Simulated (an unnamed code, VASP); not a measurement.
**One calculation of AlAs, two programs**

```xyz
2
Lattice="-0.0228 2.8470 2.8470 2.8470 -0.0228 2.8470 2.8470 2.8470 -0.0228" Properties=species:S:1:pos:R:3 pbc="T T T"
Al   -0.0034   -0.0034   -0.0034
As    1.4211    1.4211    1.4211
```

Change from the starting cell: strained cell.

Alike in both runs: functional PBE; k mesh 9 × 9 × 9; occupations gaussian, width 0.02 eV; no spin polarisation.

The unnamed code relaxed the structure, and its values are those at the end. VASP's run is a single point on that final structure, the one shown.

|  | VASP | unnamed code |
| --- | --- | --- |
| version | VASP 6.6.1 | unnamed code |
| potentials or method | VASP PAW PBE potentials, release 64 (Al, As), cutoff 500 eV | scalar-relativistic, plane waves, PAW |
| valence electrons in the cell | 8 | 18 |

|  | VASP | unnamed code | unnamed code less VASP |
| --- | --- | --- | --- |
| gap on the k mesh at the Fermi level (eV) | 1.48 | 1.49 | +0.010 |
| least direct gap on the mesh (eV) | 1.76 | 1.75 | -0.006 |
| pressure (GPa) | 0.6 | 0.4 | -0.16 |

The functional is the same, so the differences come from potentials, cutoffs and numerics. VASP's potentials hold 8 valence electrons a cell and the unnamed code's 18, so a difference there can come from the potentials and not from the codes. The unnamed code's warnings: stress scf threshold loose.

Run times:

|  | unnamed code | VASP |
| --- | --- | --- |
| wall time | 2.7 s | not given |
| run on | 4 threads | 1 core |
| processor | Intel Xeon Platinum 8259CL (Skylake/Cascade Lake) | Intel Xeon 6975P-C (Granite Rapids) |
| launch command | `dft run input.yaml --threads 4 --pin off --max-ram 8192MiB --backend cpu --events-out ev --progress --plain --runs-dir out` | `mpirun -np 1 vasp_std > vasp.out` |

Each run was timed once on a host shared with other jobs, which can slow it. The unnamed code's time covers its whole relaxation, of 2 steps. The unnamed code was a development build. These times show the scale of the cost.
